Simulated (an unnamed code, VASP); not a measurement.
Be2H: VASP beside the unnamed code

```
Be H
1.0
     4.26658    0.00000    0.00000
    -2.13329    3.69497    0.00000
     0.00000    0.00000    8.04666
Be H
4 2
Direct
  0.50000 0.00000 0.00000
  0.00000 0.50000 0.00000
  0.50000 0.50000 0.00000
  0.00000 0.00000 0.00000
  0.00000 0.00000 0.45334
  0.00000 0.00000 0.54666
```

Alike in both runs: functional PBE; k mesh 12 × 12 × 6; occupations gaussian, width 0.1 eV; no spin polarisation.

The unnamed code relaxed the structure, and its values are those at the end. VASP's run is a single point on that final structure, the one shown.

|  | VASP | unnamed code |
| --- | --- | --- |
| version | VASP 6.6.1 | unnamed code |
| potentials or method | VASP PAW PBE potentials, release 64 (Be, H) | scalar-relativistic, plane waves, PAW |
| plane-wave cutoff (eV) | 520 | 420 |
| valence electrons in the cell | 10 | 10 |

```tsv
	VASP	unnamed code	unnamed code less VASP
gap on the k mesh at the Fermi level (eV)	none	none	-
pressure (GPa)	0.0	0.0	+0.01
```

A gap of «none» marks a metal or a gap that the smearing closes.

How long it took:

- unnamed code: 150 s of wall time on 1 thread of an Arm Neoverse N1, started by `dft run input.yaml --threads 1 --pin off --max-ram 2560MiB --backend cpu --events-out ev --progress --plain --runs-dir out`.

Each run was timed once on a shared host, so it is rough. The unnamed code's time covers its whole relaxation, of 12 steps. The unnamed code was a development build.
